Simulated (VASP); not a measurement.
A run of VASP 6.6.1 is set up as follows.

File INCAR:

```
SYSTEM = AlN
ALGO = Normal ; DIPOL = 0.5 0.5 0.500
EDIFF = 1E-6 ; ENCUT = 520
GGA = PE ; GGA_COMPAT = .False.
IDIPOL = 3 ; ISIF = 2
ISMEAR = 0 ; LASPH = .True.
LCHARG = .False. ; LDIPOL = .True.
LREAL = .False. ; LWAVE = .False.
NBANDS = 11 ; NELM = 120
NELMDL = -8 ; PREC = Accurate
SIGMA = 0.02
```

Contents of KPOINTS:

```
k-points
0
Gamma
  9 9 1
  0 0 0
```

The input POSCAR:

```
AlN
1.0
    2.9820000000      0.0000000000      0.0000000000
   -1.4910000000      2.5824877541      0.0000000000
    0.0000000000      0.0000000000     28.0000000000
Al N
1 1
Direct
    0.3333333333      0.6666666667      0.5178571429
    0.6666666667      0.3333333333      0.4821428571
```

Potentials or basis: VASP PAW PBE potentials, release 64 (Al, N).

Run with:

```bash
$ cat potpaw_PBE.64/Al/POTCAR potpaw_PBE.64/N/POTCAR > POTCAR
$ mpirun -np 1 vasp_std > vasp.out
```

What does it give for the band gap on the k mesh?

Zero (bands 4 and 5 overlap by 0.14 eV).

Estimate the largest force.

5.195 eV/Å.

Forces on the atoms (eV/Å):
```
Al   0.000  0.000 -5.195
N    0.000  0.000  5.195
```

The PBE single point behind this (2 atoms in its input) took 52 s (wall time) on one MPI rank of Intel Xeon 8481C. The host was shared with other jobs, which can slow a run.
